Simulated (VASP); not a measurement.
# CoSi2 (Fm-3m) in VASP: further runs

CoSi2 is run at these levels: PBE, r2SCAN; tasks: single point.

Everything below comes from runs of VASP 6.6.1. Logs are shortened: lines on timing, memory, paths and dates and some standing lists are left out, and cuts for length are marked.

### Step 1. The cell of the first run

It takes space group Fm-3m (No. 225, cubic). Conventional cell: a = 5.356 Å, b = 5.356 Å, c = 5.356 Å, α = 90.00°, β = 90.00°, γ = 90.00°. Within 3.1 Å of Co (site symmetry m-3m) lie 8 Si at 2.32 Å. Si (site symmetry -43m) has 4 Co at 2.32 Å and 6 Si at 2.68 Å within 3.1 Å.

### Step 2. Single point, PBE

Input file INCAR:

```
SYSTEM = CoSi2
ALGO = Normal
EDIFF = 1E-6
ENCUT = 600
GGA = PE
GGA_COMPAT = .FALSE.
ISIF = 2
ISMEAR = -1
LASPH = .TRUE.
LCHARG = .FALSE.
LREAL = .FALSE.
LWAVE = .FALSE.
NBANDS = 26
NELM = 120
PREC = Accurate
SIGMA = 0.05
```

Input file KPOINTS:

```
k-points
0
G
  4 8 8
  0 0 0
```

Input file POSCAR:

```
CoSi2
1.0
    0.0000000000      5.3560000000      5.3560000000
    2.6780000000      0.0000000000      2.6780000000
    2.6780000000      2.6780000000      0.0000000000
Co Si
2 4
Direct
    0.0000000000      0.0000000000      0.0000000000
    0.5000000000      0.0000000000      0.0000000000
    0.1250000000      0.2500000000      0.2500000000
    0.3750000000      0.7500000000      0.7500000000
    0.6250000000      0.2500000000      0.2500000000
    0.8750000000      0.7500000000      0.7500000000
```

Potentials or basis: VASP PAW PBE potentials, release 64 (Co, Si).

Run with:

```bash
$ cat potpaw_PBE.64/Co/POTCAR potpaw_PBE.64/Si/POTCAR > POTCAR
$ mpirun -np 1 vasp_std > vasp.out
```

OUTCAR:

```text
SYSTEM = CoSi2
   EDIFF = 1E-6
   ENCUT = 600
   GGA = PE
   ISIF = 2
   ISMEAR = -1
   LASPH = .TRUE.
   LREAL = .FALSE.
   NELM = 120
   PREC = Accurate

 ion  position               nearest neighbor table
   1  0.000  0.000  0.000-   6 2.32   3 2.32   3 2.32   4 2.32   5 2.32   6 2.32   6 2.32   3 2.32

   2  0.500  0.000  0.000-   4 2.32   5 2.32   3 2.32   4 2.32   5 2.32   6 2.32   4 2.32   5 2.32

   3  0.125  0.250  0.250-   1 2.32   1 2.32   1 2.32   2 2.32   6 2.68   4 2.68   6 2.68   4 2.68
                             6 2.68   4 2.68
   4  0.375  0.750  0.750-   2 2.32   2 2.32   1 2.32   2 2.32   3 2.68   5 2.68   3 2.68   3 2.68
                             5 2.68   5 2.68
   5  0.625  0.250  0.250-   2 2.32   2 2.32   1 2.32   2 2.32   4 2.68   4 2.68   6 2.68   4 2.68
                             6 2.68   6 2.68
   6  0.875  0.750  0.750-   1 2.32   2 2.32   1 2.32   1 2.32   3 2.68   5 2.68   5 2.68   3 2.68
                             5 2.68   3 2.68

  LATTYP: Found a trigonal (rhomboedric) cell.
 ALAT       =     6.5597335312
 COS(alpha) =     0.8333333333

  Lattice vectors:

 A1 = (   2.6780000000,  -2.6780000000,  -5.3560000000)
 A2 = (   5.3560000000,  -2.6780000000,  -2.6780000000)
 A3 = (   2.6780000000,  -5.3560000000,  -2.6780000000)

Analysis of symmetry for initial positions (statically):
=====================================================================
 Subroutine PRICEL returns following result:

  LATTYP: Found a face centered cubic cell.
 ALAT       =     5.3560000000

  Lattice vectors:

 A1 = (   0.0000000000,   2.6780000000,   2.6780000000)
 A2 = (   2.6780000000,   0.0000000000,   2.6780000000)
 A3 = (   2.6780000000,   2.6780000000,   0.0000000000)

   2 primitive cells build up your supercell.

 Routine SETGRP: Setting up the symmetry group for a
 trigonal (rhombohedral) supercell.

 Subroutine GETGRP returns: Found 12 space group operations
 (whereof 12 operations were pure point group operations)
 out of a pool of 12 trial point group operations.

The static configuration has the point symmetry D_3d.

Analysis of symmetry for dynamics (positions and initial velocities):
=====================================================================
 Subroutine PRICEL returns following result:

  LATTYP: Found a face centered cubic cell.
 ALAT       =     5.3560000000

  Lattice vectors:

 A1 = (   0.0000000000,   2.6780000000,   2.6780000000)
 A2 = (   2.6780000000,   0.0000000000,   2.6780000000)
 A3 = (   2.6780000000,   2.6780000000,   0.0000000000)

   2 primitive cells build up your supercell.

 Routine SETGRP: Setting up the symmetry group for a
 trigonal (rhombohedral) supercell.

 Subroutine GETGRP returns: Found 12 space group operations
 (whereof 12 operations were pure point group operations)
 out of a pool of 12 trial point group operations.

The dynamic configuration has the point symmetry D_3d.

 Subroutine INISYM returns: Found 12 space group operations
 (whereof 12 operations are pure point group operations),
 and found     2 'primitive' translations

----------------------------------------------------------------------------------------

                                     Primitive cell

  volume of cell :      38.4115

  direct lattice vectors                    reciprocal lattice vectors
     0.000000000  2.678000000  2.678000000    -0.186706497  0.186706497  0.186706497
     2.678000000  0.000000000  2.678000000     0.186706497 -0.186706497  0.186706497
     2.678000000  2.678000000  0.000000000     0.186706497  0.186706497 -0.186706497

  length of vectors
     3.787263920  3.787263920  3.787263920     0.323385140  0.323385140  0.323385140

[... 31 lines left out ...]

 -----------------------------------------------------------------------------
|                                                                             |
|           W    W    AA    RRRRR   N    N  II  N    N   GGGG   !!!           |
|           W    W   A  A   R    R  NN   N  II  NN   N  G    G  !!!           |
|           W    W  A    A  R    R  N N  N  II  N N  N  G       !!!           |
|           W WW W  AAAAAA  RRRRR   N  N N  II  N  N N  G  GGG   !            |
|           WW  WW  A    A  R   R   N   NN  II  N   NN  G    G                |
|           W    W  A    A  R    R  N    N  II  N    N   GGGG   !!!           |
|                                                                             |
|     Your reciprocal lattice and k-lattice belong to different lattice       |
|     classes:                                                                |
|                                                                             |
|        The reciprocal lattice is rhombohedral (trigonal),                   |
|        whereas your k-lattice is body-centered cubic.                       |
|                                                                             |
|     Results are often still useful ...                                      |
|                                                                             |
 -----------------------------------------------------------------------------

 Subroutine IBZKPT returns following result:
 ===========================================

 Found     35 irreducible k-points:

 Following reciprocal coordinates:
            Coordinates               Weight
  0.000000  0.000000  0.000000      1.000000
  0.250000  0.000000  0.000000      2.000000
  0.500000  0.000000  0.000000      1.000000
  0.000000  0.125000  0.000000      6.000000
  0.250000  0.125000  0.000000      6.000000
  0.500000  0.125000  0.000000      6.000000
[... 16 lines left out ...]
  0.250000  0.375000  0.125000     12.000000
  0.500000  0.375000  0.125000     12.000000
 [... further k-points ...]
   k-points           NKPTS =     35   k-points in BZ     NKDIM =     35   number of bands    NBANDS=     26
   number of dos      NEDOS =    301   number of ions     NIONS =      6
   total plane-waves  NPLWV =  57600
   dimension x,y,z NGX =    64 NGY =   30 NGZ =   30
   dimension x,y,z NGXF=   128 NGYF=   60 NGZF=   60
   ions per type =               2   4
   NGX,Y,Z   is equivalent  to a cutoff of  14.05, 13.17, 13.17 a.u.
   NGXF,Y,Z  is equivalent  to a cutoff of  28.09, 26.34, 26.34 a.u.
 SYSTEM =  CoSi2
   PREC   = accura    normal or accurate (medium, high low for compatibility)
   ISTART =      0    job   : 0-new  1-cont  2-samecut
   ICHARG =      2    charge: 1-file 2-atom 10-const
   ISPIN  =      1    spin polarized calculation?
   LNONCOLLINEAR =      F non collinear calculations
   LSORBIT =      F    spin-orbit coupling
   LASPH  =      T    aspherical Exc in radial PAW
   ENCUT  =  600.0 eV  44.10 Ry    6.64 a.u.  15.13  7.56  7.56*2*pi/ulx,y,z
   NELM   =    120;   NELMIN=  2; NELMDL= -5     # of ELM steps
   EDIFF  = 0.1E-05   stopping-criterion for ELM
   LREAL  =      F    real-space projection
   EDIFFG = 0.1E-04   stopping-criterion for IOM
   NSW    =      0    number of steps for IOM
   IBRION =     -1    ionic relax: 0-MD 1-quasi-New 2-CG
   NFREE  =      0    steps in history (QN), initial steepest desc. (CG)
   ISIF   =      2    stress and relaxation
   ISYM   =      2    0-nonsym 1-usesym 2-fastsym
   POTIM  = 0.5000    time-step for ionic-motion
   TEBEG  =    0.0;   TEEND  =   0.0 temperature during run
   PSTRESS=    0.0 pullay stress
   NELECT =      34.0000    total number of electrons
   NUPDOWN=      -1.0000    fix difference up-down
   EMIN   =  10.00;   EMAX   =-10.00  energy-range for DOS
   EFERMI =   0.00;   METHOD = LEGACY
   ISMEAR =    -1;   SIGMA  =   0.05  broadening in eV -4-tet -1-fermi 0-gaus
   EFERMI_NEDOS =   21; number of points for ismear=-14 and -15
   IALGO  =     38    algorithm
   IMIX   =      4    mixing-type and parameters
     AMIX     =   0.40;   BMIX     =  1.00
     AMIX_MAG =   1.60;   BMIX_MAG =  1.00
  volume/ion in A,a.u.               =      12.80        86.40
  Fermi-wavevector in a.u.,A,eV,Ry     =   1.247586  2.357596 21.177078  1.556471
  Thomas-Fermi vector in A             =   2.381712
   LORBIT       =      0    0 simple, 1 ext, 2 COOP (PROOUT), +10 PAW based schemes
   GGA     = PE    functional components
   LHFCALC =     F    Hartree Fock is set to
   AEXX    =    0.0000 exact exchange contribution
   IVDW    =     0    specifies the selected vdW correction
   LEPSILON=     F    determine dielectric tensor
   LRPA    =     F    only Hartree local field effects (RPA)
 non-spin polarized calculation
  energy-cutoff  :      600.00
  volume of cell :       76.82
 maximum number of plane-waves:      2595
 NGX is ok and might be reduce to    64

 number of electron      34.0000005 magnetization

 Free energy of the ion-electron system (eV)
  ---------------------------------------------------
  ext. energy  EPLUGINS =         0.00000000
  ---------------------------------------------------
  free energy    TOTEN  =       -38.59544973 eV

  energy without entropy =      -38.57883157  energy(sigma->0) =      -38.58714065

 E-fermi :  10.0659     XC(G=0): -11.7464

 val. band max:        9.9343755766   @ k =   0.5000   0.5000   0.1250
 cond. band min:      10.0755565627   @ k =  -0.2500   0.3750   0.0000
 fundamental gap:      0.1411809860
 Fermi energy:        10.0658708211

 k-point     1 :       0.0000    0.0000    0.0000
  band No.  band energies     occupation
      1      -3.0326      2.00000
      2       0.2843      2.00000
      3       0.8385      2.00000
      4       6.0197      2.00000
      5       6.0197      2.00000
      6       6.0197      2.00000
[... 685 lines left out ...]
     25      16.6632      0.00000
     26      17.4020      0.00000

 [... further k-points ...]

------------------------ aborting loop because EDIFF is reached ----------------------------------------

  FORCE on cell =-STRESS in cart. coord.  units (eV):
  Direction    XX          YY          ZZ          XY          YZ          ZX
  --------------------------------------------------------------------------------------
  -------------------------------------------------------------------------------------
  Total        0.1176249      0.1176249      0.1176249     -0.0002511      0.0002511     -0.0002511
  in kB        2.4531159      2.4531159      2.4531159     -0.0052370      0.0052370     -0.0052370
  external PRESSURE =       2.4531159 kB  Pullay stress =       0.0000000 kB

 VOLUME and BASIS-vectors are now :
 -----------------------------------------------------------------------------
  energy-cutoff  :      600.00
  volume of cell :       76.82
      direct lattice vectors                 reciprocal lattice vectors
     0.000000000  5.356000000  5.356000000    -0.093353249  0.093353249  0.093353249
     2.678000000  0.000000000  2.678000000     0.186706497 -0.186706497  0.186706497
     2.678000000  2.678000000  0.000000000     0.186706497  0.186706497 -0.186706497

 POSITION                                       TOTAL-FORCE (eV/Angst)
 -----------------------------------------------------------------------------------
      0.00000      0.00000      0.00000        -0.000000     -0.000000     -0.000000
      0.00000      2.67800      2.67800        -0.000000     -0.000000     -0.000000
      1.33900      1.33900      1.33900         0.000009     -0.000009     -0.000009
      4.01700      4.01700      4.01700        -0.000009      0.000009      0.000009
      1.33900      4.01700      4.01700         0.000009     -0.000009     -0.000009
      4.01700      6.69500      6.69500        -0.000009      0.000009      0.000009
 -----------------------------------------------------------------------------------
    total drift:                                0.000000      0.000000      0.000000

  FREE ENERGIE OF THE ION-ELECTRON SYSTEM (eV)
  ---------------------------------------------------
  free  energy   TOTEN  =       -38.5954497326 eV

  energy  without entropy=      -38.5788315703  energy(sigma->0) =      -38.58714065
```

Wall time 2.9 min (1 thread of Oxide Virtual Turin-like, shared host); peak memory 0.23 GiB.

What came out:

| Item | Value |
| --- | --- |
| Free energy | -38.5954 eV |
| Pressure | 0.2 GPa |
| Band gap on the k mesh | zero (bands 17 and 18 overlap by 3.49 eV) |

Spin polarisation is off, so any magnetic state and its effect on volume and gap are missing.

### Step 3. Single point, r2SCAN

POSCAR is that of step 2.

Input file INCAR.step1:

```
SYSTEM = CoSi2
PREC = Accurate
ENCUT = 660
ISMEAR = -1
SIGMA = 0.05
LREAL = .False.
LASPH = .True.
NELM = 120
NBANDS = 26
GGA = PE
ALGO = Normal
EDIFF = 1E-5
LWAVE = .True.
LCHARG = .False.
GGA_COMPAT = .False.
```

Input file INCAR.step2:

```
SYSTEM = CoSi2
PREC = Accurate
ENCUT = 660
EDIFF = 1E-6
ISMEAR = -1
SIGMA = 0.05
LREAL = .False.
LASPH = .True.
NELM = 120
ALGO = Normal
ISIF = 2
LWAVE = .False.
LCHARG = .False.
METAGGA = R2SCAN
LMIXTAU = .True.
NBANDS = 26
ISTART = 1
GGA_COMPAT = .False.
```

Input file KPOINTS:

```
regular mesh
0
Gamma
  4 8 8
  0 0 0
```

Potentials or basis: VASP PAW PBE potentials, release 64 (Co, Si).

Run with:

```bash
$ cat potpaw_PBE.64/Co/POTCAR potpaw_PBE.64/Si/POTCAR > POTCAR
$ cp INCAR.step1 INCAR
$ mpirun -np 1 vasp_std > vasp.out
$ cp INCAR.step2 INCAR
$ mpirun -np 1 vasp_std > vasp.out
```

OUTCAR:

```text
SYSTEM = CoSi2
   PREC = Accurate
   ENCUT = 660
   EDIFF = 1E-6
   ISMEAR = -1
   LREAL = .False.
   LASPH = .True.
   NELM = 120
   ISIF = 2
   METAGGA = R2SCAN
   ISTART = 1

 ion  position               nearest neighbor table
   1  0.000  0.000  0.000-   6 2.32   3 2.32   3 2.32   4 2.32   5 2.32   6 2.32   6 2.32   3 2.32

   2  0.500  0.000  0.000-   4 2.32   5 2.32   3 2.32   4 2.32   5 2.32   6 2.32   4 2.32   5 2.32

   3  0.125  0.250  0.250-   1 2.32   1 2.32   1 2.32   2 2.32   6 2.68   4 2.68   6 2.68   4 2.68
                             6 2.68   4 2.68
   4  0.375  0.750  0.750-   2 2.32   2 2.32   1 2.32   2 2.32   3 2.68   5 2.68   3 2.68   3 2.68
                             5 2.68   5 2.68
   5  0.625  0.250  0.250-   2 2.32   2 2.32   1 2.32   2 2.32   4 2.68   4 2.68   6 2.68   4 2.68
                             6 2.68   6 2.68
   6  0.875  0.750  0.750-   1 2.32   2 2.32   1 2.32   1 2.32   3 2.68   5 2.68   5 2.68   3 2.68
                             5 2.68   3 2.68

  LATTYP: Found a trigonal (rhomboedric) cell.
 ALAT       =     6.5597335312
 COS(alpha) =     0.8333333333

  Lattice vectors:

[... 222 lines left out ...]
 fundamental gap:      0.0741453801
 Fermi energy:         9.9487887550

 k-point     1 :       0.0000    0.0000    0.0000
  band No.  band energies     occupation
      1      -3.7884      2.00000
      2      -0.3002      2.00000
      3       0.3148      2.00000
      4       5.7464      2.00000
      5       5.7464      2.00000
      6       5.7464      2.00000
[... 685 lines left out ...]
     25      16.9873      0.00000
     26      17.8472      0.00000

 [... further k-points ...]

------------------------ aborting loop because EDIFF is reached ----------------------------------------

  FORCE on cell =-STRESS in cart. coord.  units (eV):
  Direction    XX          YY          ZZ          XY          YZ          ZX
  --------------------------------------------------------------------------------------
  -------------------------------------------------------------------------------------
  Total       -2.1487683     -2.1487683     -2.1487683     -0.0000043      0.0000043     -0.0000043
  in kB      -44.8134581    -44.8134581    -44.8134581     -0.0000898      0.0000898     -0.0000898
  external PRESSURE =     -44.8134581 kB  Pullay stress =       0.0000000 kB

 VOLUME and BASIS-vectors are now :
 -----------------------------------------------------------------------------
  energy-cutoff  :      660.00
  volume of cell :       76.82
      direct lattice vectors                 reciprocal lattice vectors
     0.000000000  5.356000000  5.356000000    -0.093353249  0.093353249  0.093353249
     2.678000000  0.000000000  2.678000000     0.186706497 -0.186706497  0.186706497
     2.678000000  2.678000000  0.000000000     0.186706497  0.186706497 -0.186706497

 POSITION                                       TOTAL-FORCE (eV/Angst)
 -----------------------------------------------------------------------------------
      0.00000      0.00000      0.00000         0.000000     -0.000000     -0.000000
      0.00000      2.67800      2.67800         0.000000     -0.000000     -0.000000
      1.33900      1.33900      1.33900        -0.000001      0.000001      0.000001
      4.01700      4.01700      4.01700         0.000001     -0.000001     -0.000001
      1.33900      4.01700      4.01700        -0.000001      0.000001      0.000001
      4.01700      6.69500      6.69500         0.000001     -0.000001     -0.000001
 -----------------------------------------------------------------------------------
    total drift:                                0.000000      0.000000      0.000000

  FREE ENERGIE OF THE ION-ELECTRON SYSTEM (eV)
  ---------------------------------------------------
  free  energy   TOTEN  =       -63.9968309607 eV

  energy  without entropy=      -63.9812629663  energy(sigma->0) =      -63.98904696
```

OSZICAR.step1:

```text
N       E                     dE             d eps       ncg     rms          rms(c)
DAV:   1     0.211429779320E+03    0.21143E+03   -0.16334E+04  1820   0.158E+03
DAV:   2    -0.251004205159E+02   -0.23653E+03   -0.22235E+03  1824   0.321E+02
DAV:   3    -0.409340582709E+02   -0.15834E+02   -0.15157E+02  2314   0.944E+01
DAV:   4    -0.414333756740E+02   -0.49932E+00   -0.49615E+00  2264   0.155E+01
DAV:   5    -0.414510221505E+02   -0.17646E-01   -0.17625E-01  2536   0.296E+00    0.204E+01
DAV:   6    -0.488803502990E+02   -0.74293E+01   -0.60931E+01  2326   0.128E+02    0.255E+01
DAV:   7    -0.384929022239E+02    0.10387E+02   -0.27787E+01  2244   0.105E+02    0.548E+00
DAV:   8    -0.387363854169E+02   -0.24348E+00   -0.36377E+00  2250   0.103E+01    0.378E+00
DAV:   9    -0.385970182628E+02    0.13937E+00   -0.38643E-01  2272   0.973E+00    0.921E-01
DAV:  10    -0.385966454814E+02    0.37278E-03   -0.26267E-02  2722   0.160E+00    0.505E-01
DAV:  11    -0.385954555848E+02    0.11899E-02   -0.62086E-03  2382   0.122E+00    0.120E-01
DAV:  12    -0.385954788072E+02   -0.23222E-04   -0.54491E-04  2466   0.329E-01    0.446E-02
DAV:  13    -0.385954746852E+02    0.41220E-05   -0.57469E-05  2156   0.689E-02
   1 F= -.38595475E+02 E0= -.38587138E+02  d E =-.166726E-01
```

It took 12 min on 1 thread of Oxide Virtual Turin-like, shared host; peak memory 0.28 GiB.

Results:

```
Free energy            : -63.9968 eV
Pressure               : -4.5 GPa
Band gap on the k mesh : zero (bands 17 and 18 overlap by 3.98 eV)
```

Caveat: the cell stands under tension; the PAW data sets were made with another functional, which shifts forces and pressure a little. Spin polarisation is off, so any magnetic state and its effect on volume and gap are missing.

(Continued in part 2 of 2.)

The gap in the log of VASP goes by the Fermi energy; the results here count the filled bands.